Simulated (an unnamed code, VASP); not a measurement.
## One calculation of Ru, two programs

File INCAR:

```
SYSTEM = Ru
PREC     = Accurate       ! precision mode
ENCUT    = 520            ! plane-wave cutoff, eV
EDIFF    = 1E-6           ! SCF threshold, eV
ISMEAR   = 0              ! smearing method
SIGMA    = 0.15           ! smearing width, eV
LREAL    = .False.        ! projectors in reciprocal space
LASPH    = .True.         ! aspherical terms in the spheres
NELM     = 80             ! most SCF steps
ALGO     = Fast           ! electronic algorithm
ISIF     = 2              ! what is computed and relaxed
LWAVE    = .False.        ! write WAVECAR
LCHARG   = .False.        ! write CHGCAR
GGA      = PE             ! functional
NBANDS   = 21             ! bands
```

The input KPOINTS:

```
Automatic mesh
0
Gamma
  18 18 10
  0 0 0
```

Contents of POSCAR:

```
Ru
1.0
    2.6563000000      0.0000000000      0.0000000000
   -1.3281500000      2.3004232801      0.0000000000
    0.0000000000      0.0000000000      4.8123000000
Ru
2
Direct
    0.3333333333      0.6666666667      0.2500000000
    0.6666666667      0.3333333333      0.7500000000
```

Input for the unnamed code:

```yaml
crystal:
  lattice:
    - [2.6563, 0.0, 0.0]
    - [-1.32815, 2.3004232801, 0.0]
    - [0.0, 0.0, 4.8123]
  atoms:
    - { symbol: Ru, position: [0.3333333333, 0.6666666667, 0.25] }
    - { symbol: Ru, position: [0.6666666667, 0.3333333333, 0.75] }
basis:
  ecutwfc: 420
kpoints:
  mp_grid: { grid: [18, 18, 10] }
hamiltonian:
  xc: pbe
  pseudopotentials: { kind: paw, paw: { folder: soft_1 } }
scf:
  occupations: { method: gaussian, width: 0.15 }
output:
  forces: true
  stress: true
  eigenvalues: true
```

Alike in both runs: task single point; functional PBE; k mesh 18 × 18 × 10; occupations gaussian, width 0.15 eV; no spin polarisation.

|  | VASP | unnamed code |
| --- | --- | --- |
| version | VASP 6.6.1 | unnamed code |
| potentials or method | VASP PAW PBE potentials, release 64 (Ru_pv) | scalar-relativistic, plane waves, PAW |
| plane-wave cutoff (eV) | 520 | 420 |
| valence electrons in the cell | 28 | 32 |

VASP gave:

| Item | Value |
| --- | --- |
| gap on the k mesh at the Fermi level (eV) | none |
| pressure (GPa) | -12.6 |
| traceless stress, the component that is largest in VASP (GPa) | -32.11 |

Q: Which values does the unnamed code return?

A: gap on the k mesh at the Fermi level (eV): none; pressure (GPa): -12.5; traceless stress, the component that is largest in VASP (GPa): -32.16.

A gap of «none» marks a metal or a gap that the smearing closes. VASP's potentials hold 28 valence electrons a cell and the unnamed code's 32, so a difference there can come from the potentials and not from the codes.

Run times:

- unnamed code: 11 s of wall time on 1 thread of an Arm Neoverse N1, started by `dft run input.yaml --threads 1 --pin off --max-ram 2048MiB --backend cpu --events-out ev --progress --plain --runs-dir out`.

Each time is that of a single run on a shared host, so it is rough. A run may also have computed things that aren't shown. The unnamed code was a development build.
